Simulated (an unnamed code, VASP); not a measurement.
## One calculation of BaTiO3, two programs

Contents of INCAR:

```
PREC     = Accurate       # precision mode
ENCUT    = 600            # plane-wave cutoff, eV
EDIFF    = 1E-6           # SCF threshold, eV
ISMEAR   = -1             # smearing method
SIGMA    = 0.05           # smearing width, eV
LREAL    = F              # projectors in reciprocal space
LASPH    = T              # aspherical terms in the spheres
NELM     = 150            # most SCF steps
ALGO     = Normal         # electronic algorithm
ISIF     = 3              # what is computed and relaxed
LWAVE    = F              # write WAVECAR
LCHARG   = F              # write CHGCAR
LMAXMIX  = 4              # l up to which the mixer works
LDAU     = T              # DFT+U
LDAUTYPE = 2            
LDAUL    = -1 2 -1        # shell
LDAUU    = 0 3 0          # U, eV
LDAUJ    = 0 0 0        
LDAUPRINT= 1            
GGA      = PE             # functional
IBRION   = 2              # ionic algorithm
NSW      = 60             # ionic steps
EDIFFG   = -0.01          # ionic threshold
```

KPOINTS

```
regular mesh
0
Gamma
  7 7 7
```

File POSCAR:

```
BaTiO3
1.0
    2.8273666084      1.6323808724      2.3183934932
   -2.8273666084      1.6323808724      2.3183934932
    0.0000000000     -3.2647617449      2.3183934932
Ba Ti O
1 1 3
Direct
    0.0000000000      0.0000000000      0.0000000000
    0.4845000000      0.4845000000      0.4845000000
    0.5086000000      0.0175000000      0.5086000000
    0.0175000000      0.5086000000      0.5086000000
    0.5086000000      0.5086000000      0.0175000000
```

The input input.yaml:

```yaml
crystal:
  lattice:
    - [2.8273666084, 1.6323808724, 2.3183934932]
    - [-2.8273666084, 1.6323808724, 2.3183934932]
    - [0.0, -3.2647617449, 2.3183934932]
  atoms:
    - { symbol: Ba, position: [0.0, 0.0, 0.0] }
    - { symbol: Ti, position: [0.4845, 0.4845, 0.4845] }
    - { symbol: O, position: [0.5086, 0.0175, 0.5086] }
    - { symbol: O, position: [0.0175, 0.5086, 0.5086] }
    - { symbol: O, position: [0.5086, 0.5086, 0.0175] }
hamiltonian:
  xc: pbe
  pseudopotentials: { kind: paw }
  hubbard: { sites: [{ species: Ti, l: d, u_eff: 3.0 }] }
kpoints:
  mp_grid: { grid: [7, 7, 7] }
scf:
  occupations: { method: fermi_dirac, width: 0.05 }
output:
  forces: true
  stress: true
  eigenvalues: true
relax:
  f_tol: 0.01
  max_steps: 40
  cell: { stress_tol: 0.05 }
```

Alike in both runs: task relaxation of cell and atoms; functional PBE; k mesh 7 × 7 × 7; occupations fermi-dirac, width 0.05 eV; no spin polarisation; Hubbard terms Ti d U = 3.0 eV.

```csv
,VASP,unnamed code
version,VASP 6.6.1,unnamed code
potentials or method,"VASP PAW PBE potentials, release 64 (Ba_sv, Ti_sv, O)",unnamed-code PAW
plane-wave cutoff (eV),600,420
valence electrons in the cell,40,40
```

The unnamed code gave:

* gap on the k mesh at the Fermi level, each at its own relaxed structure (eV): 2.69
* relaxed volume (Å³/atom): 13.32
* relaxed length of the cell vector where the two differ most in proportion (Å): 4.054

Which values does VASP return?

gap on the k mesh at the Fermi level, each at its own relaxed structure (eV): 2.21; relaxed volume (Å³/atom): 13.35; relaxed length of the cell vector where the two differ most in proportion (Å): 4.056.

The programs project onto different local orbitals, so the same U acts differently, and such runs can settle in different states.

Spin-orbit coupling is off throughout. Noted on the unnamed code's run: odd divisions of the mesh miss points on the zone boundary, where band edges often lie, so the gap on the mesh can be too wide; the plane-wave basis is chosen anew once the cell has moved, so the energies of steps on either side of that aren't comparable.

Time and hardware:

- unnamed code: 53 s of wall time on 2 threads of an Arm Neoverse V1, started by `dft run input.yaml --threads 2 --pin off --max-ram 5632MiB --backend cpu --events-out ev --progress --plain --runs-dir out`.

Each run was timed once on a shared host, so it is rough. The unnamed code's time covers its whole relaxation, of 10 steps. The unnamed code was a development build. These times show the scale of the cost.
